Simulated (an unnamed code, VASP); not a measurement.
**Two plane-wave programs on C**

The input INCAR:

```
PREC = Accurate
ENCUT = 520
EDIFF = 1E-7
ISMEAR = 0
SIGMA = 0.1
LREAL = F
LASPH = T
NELM = 100
ALGO = Normal
ISIF = 2
LWAVE = F
LCHARG = T
GGA = PE
LELF = T
LVHAR = T
NBANDS = 16
```

Contents of KPOINTS:

```
Automatic mesh
0
Gamma
  21 21 6
```

POSCAR

```
C
1.0
    2.5303161813      0.0000000000      0.0000000000
   -1.2651580907      2.1913180926      0.0000000000
    0.0000000000      0.0000000000      7.0576618000
C
4
Direct
    0.0000000000      0.0000000000     -0.0147275405
    0.0000000000      0.0000000000      0.4852724595
    0.3333333333      0.6666666667      0.0197275405
    0.6666666667      0.3333333333      0.5197275405
```

Input for the unnamed code:

```yaml
crystal:
  lattice:
    - [2.5303161813, 0.0, 0.0]
    - [-1.2651580907, 2.1913180926, 0.0]
    - [0.0, 0.0, 7.0576618]
  atoms:
    - { symbol: C, position: [0.0, 0.0, -0.0147275405] }
    - { symbol: C, position: [0.0, 0.0, 0.4852724595] }
    - { symbol: C, position: [0.3333333333, 0.6666666667, 0.0197275405] }
    - { symbol: C, position: [0.6666666667, 0.3333333333, 0.5197275405] }
basis:
  ecutwfc: 420
kpoints:
  mp_grid: { grid: [21, 21, 6] }
hamiltonian:
  xc: pbe
scf:
  occupations: { method: gaussian, width: 0.1 }
output:
  forces: true
  stress: true
  eigenvalues: true
```

Alike in both runs: task single point; functional PBE; k mesh 21 × 21 × 6; occupations gaussian, width 0.1 eV; no spin polarisation.

```csv
,VASP,unnamed code
version,VASP 6.6.1,unnamed code
potentials or method,"VASP PAW PBE potentials, release 64 (C)","scalar-relativistic, plane waves, PAW"
plane-wave cutoff (eV),520,420
valence electrons in the cell,16,16
```

|  | VASP | unnamed code | unnamed code less VASP |
| --- | --- | --- | --- |
| gap on the k mesh at the Fermi level (eV) | none | none | - |
| pressure (GPa) | -18.8 | -19.1 | -0.36 |
| traceless stress, the component that is largest in VASP (GPa) | 12.50 | 12.89 | +0.392 |
| rms of the force components (eV/Å) | 2.337 | 2.346 | +0.0089 |

Atom by atom the forces differ by 0.009 eV/Å (rms over components). A gap of «none» marks a metal or a gap that the smearing closes.

Run times:

- unnamed code: 8.3 s of wall time on 1 thread (processor not recorded), started by `dft run input.yaml --threads 1 --pin off --max-ram 1331MiB --backend cpu --events-out ev --progress --plain --runs-dir out`.

Each run was timed once on a host shared with other jobs, which can slow it. A run may also have computed things that aren't shown. The unnamed code was a development build. These times show the scale of the cost.
